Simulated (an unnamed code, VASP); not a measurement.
# One calculation of TePb4Se3, two programs

```
CELL_PARAMETERS angstrom
4.47167 0.00000 0.00000
0.00000 4.47167 0.00000
0.00000 0.00000 12.63381
ATOMIC_POSITIONS crystal
Te 0.50000 0.50000 0.00000
Pb 0.00000 0.00000 0.00000
Pb 0.50000 0.50000 0.25787
Pb 0.00000 0.00000 0.50000
Pb 0.50000 0.50000 0.74213
Se 0.00000 0.00000 0.25244
Se 0.50000 0.50000 0.50000
Se 0.00000 0.00000 0.74756
```

Alike in both runs: functional PBE; k mesh 4 × 4 × 2; occupations gaussian, width 0.1 eV; no spin polarisation.

The unnamed code relaxed the structure, and its values are those at the end. VASP's run is a single point on that final structure, the one shown.

|  | VASP | unnamed code |
| --- | --- | --- |
| version | VASP 6.6.1 | unnamed code |
| potentials or method | VASP PAW PBE potentials, release 64 (Te, Pb_d, Se) | scalar-relativistic, plane waves, PAW |
| plane-wave cutoff (eV) | 520 | 420 |
| valence electrons in the cell | 80 | 120 |

The unnamed code gave:

- gap on the k mesh at the Fermi level (eV): 0.27
- least direct gap on the mesh (eV): 0.27
- pressure (GPa): -0.1
- rms of the force components (eV/Å): 0.005

**Question.** Estimate VASP's values.

**Answer.** gap on the k mesh at the Fermi level (eV): 0.28; least direct gap on the mesh (eV): 0.28; pressure (GPa): -0.1; rms of the force components (eV/Å): 0.005.

VASP's potentials hold 80 valence electrons a cell and the unnamed code's 120, so a difference there can come from the potentials and not from the codes.

Spin-orbit coupling is off throughout.

Time and hardware:

|  | unnamed code | VASP |
| --- | --- | --- |
| wall time | 157 s | not given |
| run on | 1 thread | 1 core |
| processor | Intel Xeon at 2.5 GHz (Skylake/Cascade Lake) | Intel Xeon 8259CL |
| launch command | `dft run input.yaml --threads 1 --pin off --max-ram 2560MiB --backend cpu --events-out ev --progress --plain --runs-dir out` | `mpirun -np 1 vasp_std > vasp.out` |

Each time is that of a single run on a shared host, so it is rough. The unnamed code's time covers its whole relaxation, of 4 steps. The unnamed code was a development build.
